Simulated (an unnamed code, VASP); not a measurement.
One calculation of ZrS2, two programs

```
CELL_PARAMETERS angstrom
3.67440 0.00000 0.00000
-1.83720 3.18212 0.00000
0.00000 0.00000 5.85686
ATOMIC_POSITIONS crystal
Zr 0.00000 0.00000 0.00000
S 0.33333 0.66667 0.24623
S 0.66667 0.33333 0.75377
```

Alike in both runs: task single point; functional HSE06; k mesh 6 × 6 × 4; no spin polarisation.

```csv
,VASP,unnamed code
version,VASP 6.6.1,unnamed code
potentials or method,"VASP PAW PBE potentials, release 64 (Zr_sv, S)","plane waves, PAW"
plane-wave cutoff (eV),400,420
occupations,"gaussian, width 0.01 eV",fixed
valence electrons in the cell,24,24
```

```csv
,VASP,unnamed code,unnamed code less VASP
gap on the k mesh at the Fermi level (eV),1.68,1.68,+0.003
pressure (GPa),0.0,0.1,+0.11
"traceless stress, the component that is largest in VASP (GPa)",0.48,0.43,-0.045
rms of the force components (eV/Å),0.087,0.089,+0.0017
```

Atom by atom the forces differ by 0.002 eV/Å (rms over components). The unnamed code's warnings: stress exchange threshold loose, stress scf threshold loose.

Time and hardware:

|  | VASP | unnamed code |
| --- | --- | --- |
| wall time | not given | 35 s |
| run on | 1 core | 2 threads |
| processor | virtual AMD Turin | AMD EPYC 7R13 (Zen 3) |
| GPUs | none | 1 NVIDIA H100 GPU |
| launch command | `mpirun -np 1 vasp_std > vasp.out` | not recorded |

Each time is that of a single run on a host shared with other jobs, which can slow it. A run may also have computed things that aren't shown. The unnamed code was a development build. These times show the scale of the cost.
